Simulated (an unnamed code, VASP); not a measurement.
**Two plane-wave programs on Sb**

```
Sb
1.0
     4.06850    0.00000    0.00000
    -2.03425    3.52342    0.00000
     0.00000    0.00000   27.10000
Sb
2
Direct
  0.33333 0.66667 0.25830
  0.66667 0.33333 0.31919
```

Alike in both runs: functional PBE; dispersion D3(BJ); k mesh 12 × 12 × 1; occupations gaussian, width 0.03 eV; no spin polarisation.

The unnamed code relaxed the structure, and its values are those at the end. VASP's run is a single point on that final structure, the one shown.

|  | VASP | unnamed code |
| --- | --- | --- |
| version | VASP 6.6.1 | unnamed code |
| potentials or method | VASP PAW PBE potentials, release 64 (Sb_d_GW) | scalar-relativistic, plane waves, PAW |
| plane-wave cutoff (eV) | 400 | 420 |
| valence electrons in the cell | 30 | 30 |

|  | VASP | unnamed code | unnamed code less VASP |
| --- | --- | --- | --- |
| gap on the k mesh at the Fermi level (eV) | 1.18 | 1.18 | -0.002 |
| least direct gap on the mesh (eV) | 1.66 | 1.67 | +0.002 |

The unnamed code's warnings: slab cell height set, structure snapped to symmetry.

Spin-orbit coupling is off throughout.

How long it took:

- unnamed code: 13 s of wall time on 4 threads of an Arm Neoverse V2, started by `dft run input.yaml --threads 4 --pin off --max-ram 11264MiB --backend cpu --events-out ev --progress --plain --runs-dir out`.

Each run was timed once on a shared host, so it is rough. The unnamed code's time covers its whole relaxation, of 4 steps. The unnamed code was a development build.
